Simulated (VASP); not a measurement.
Crystal: Zr3AlN3.

```
Zr Al N
1.0
     3.10096    1.79034    3.20897
    -3.10096    1.79034    3.20897
     0.00000   -3.58068    3.20897
Zr Al N
3 1 3
Direct
  0.00000 0.00000 0.50000
  0.50000 0.00000 0.00000
  0.00000 0.50000 0.00000
  0.50000 0.50000 0.50000
  0.50000 0.50000 0.00000
  0.00000 0.50000 0.50000
  0.50000 0.00000 0.50000
```

The cell was generated, and may not be a known phase.

| Quantity | Value |
| --- | --- |
| Program | VASP 6.6.1 |
| Task | relaxation of cell and atoms |
| Functional | PBE |
| Potentials or basis | VASP PAW PBE potentials, release 64 (Zr_sv, Al, N) |
| Cutoff | 600 eV |
| k mesh | 3 × 3 × 3 |
| Occupations | gaussian, width 0.15 eV |
| Spin | no spin polarisation |

At the start: pressure -18.8 GPa; volume 15.27 Å³/atom.

Where does the relaxation end?

Over 4 steps the energy falls by 408.0 meV/atom and the volume is 13.15 Å³/atom (-13.9 %); space group R-3m (No. 166, to 0.1 Å) before, Pm-3m (No. 221, to 0.1 Å).

Step by step:
| step | energy change (eV) | largest force (eV/Å) | pressure (GPa) | volume (Å³) |
| --- | --- | --- | --- | --- |
| 1 | 0.0000 | 0.0000 | -18.85 | 106.89 |
| 2 | -1.6921 | 0.0000 | 32.82 | 80.57 |
| 3 | -2.3003 | 0.0000 | 8.64 | 88.23 |
| 4 | -2.8563 | 0.0000 | 0.01 | 92.05 |

Final structure:
```
CELL_PARAMETERS angstrom
3.18328 1.83787 2.62244
-3.18328 1.83787 2.62244
0.00000 -3.67573 2.62244
ATOMIC_POSITIONS crystal
Zr 0.00000 0.00000 0.50000
Zr 0.50000 0.00000 0.00000
Zr 0.00000 0.50000 0.00000
Al 0.50000 0.50000 0.50000
N 0.50000 0.50000 0.00000
N 0.00000 0.50000 0.50000
N 0.50000 0.00000 0.50000
```

Caveat: the k points lie up to 0.46 Å⁻¹ apart in the final cell, too coarse for converged energies and pressures of a metal.

Timing: the PBE cell relaxation behind this (7 atoms in its input) took 2.2 min of wall time on one MPI rank of Intel Xeon (Emerald Rapids). Launch command: `mpirun -np 1 vasp_std > vasp.out`. The host was shared with other jobs, which can slow a run.
